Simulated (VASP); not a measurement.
GdO:

```
Gd O
1.0
     0.00000    2.70000    2.70000
     2.70000    0.00000    2.70000
     2.70000    2.70000    0.00000
Gd O
1 1
Direct
  0.00000 0.00000 0.00000
  0.25000 0.25000 0.25000
```

Base run:

- Program: VASP 6.6.1
- Functional: RPBE
- Potentials or basis: VASP PAW PBE potentials, release 64 (Gd, O)
- Cutoff: 520 eV
- k mesh: 12 × 12 × 12
- Occupations: fermi-dirac, width 0.03 eV
- Spin: collinear spin, ferromagnetic start
- Starting moments: [7.0, 0.0] μB

Its results: pressure 2.0 GPa; net moment 7.70 μB per cell; site moments Gd +6.91; O -0.01 μB.

Question: The run is repeated on the same cell with these changes: functional from RPBE to PBE; further incar settings from ALGO = Normal; EDIFF = 1e-07; NBANDS = 23 to ALGO = Normal; EDIFF = 1e-06; NBANDS = 23. What comes out?

Answer: Pressure -0.6 GPa; net moment 7.57 μB per cell; site moments Gd +6.88; O -0.02 μB.

Caveats: a cell with one magnetic atom can't hold antiferromagnetic order, which such compounds often take; the PAW data sets were made with another functional, which shifts forces and pressure a little (at least some runs).

Wall times with 2 atoms in the input: PBE single point, 3.1 min; RPBE single point, 3.6 min. They ran on one MPI rank of Intel Xeon Platinum 8259CL (Skylake/Cascade Lake). Launch command: `mpirun -np 1 vasp_std > vasp.out`. Each time covers all that its run computed. The hosts were shared, so the times are rough.
